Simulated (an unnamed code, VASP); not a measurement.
Two plane-wave programs on NaSrI3

```
Na Sr I
1.0
     6.65360    0.00000    0.00000
     0.00000    6.39769    0.00000
     0.00000    0.00000    6.39769
Na Sr I
1 1 3
Direct
  0.00000 0.00000 0.00000
  0.50000 0.50000 0.50000
  0.50000 0.50000 0.00000
  0.50000 0.00000 0.50000
  0.00000 0.50000 0.50000
```

Change from the starting cell: uniaxial_x strain +4.0%.

Alike in both runs: task single point; functional r2SCAN; k mesh 4 × 4 × 4; no spin polarisation.

```csv
,VASP,unnamed code
version,VASP 6.6.1,unnamed code
potentials or method,"VASP PAW PBE potentials, release 64 (Na_pv, Sr_sv, I)","plane waves, PAW"
plane-wave cutoff (eV),520,500
occupations,"gaussian, width 0.01 eV",fixed
valence electrons in the cell,38,70
```

|  | VASP | unnamed code | unnamed code less VASP |
| --- | --- | --- | --- |
| gap on the k mesh at the Fermi level (eV) | 3.06 | 3.06 | +0.002 |
| pressure (GPa) | -0.4 | -0.5 | -0.02 |
| traceless stress, the component that is largest in VASP (GPa) | -0.63 | -0.62 | +0.007 |

VASP's potentials were made for PBE, not for r2SCAN. VASP's potentials hold 38 valence electrons a cell and the unnamed code's 70, so a difference there can come from the potentials and not from the codes.

Neither program's run includes spin-orbit coupling.

Run times:

- unnamed code: 34 s of wall time on 2 threads (processor not recorded), started by `dft run input.yaml --threads 2 --pin off --max-ram 2211MiB --backend cpu --events-out ev --progress --plain --runs-dir out`.

Each run was timed once on a shared host, so it is rough. A run may also have computed things that aren't shown. The unnamed code was a development build. These times show the scale of the cost.
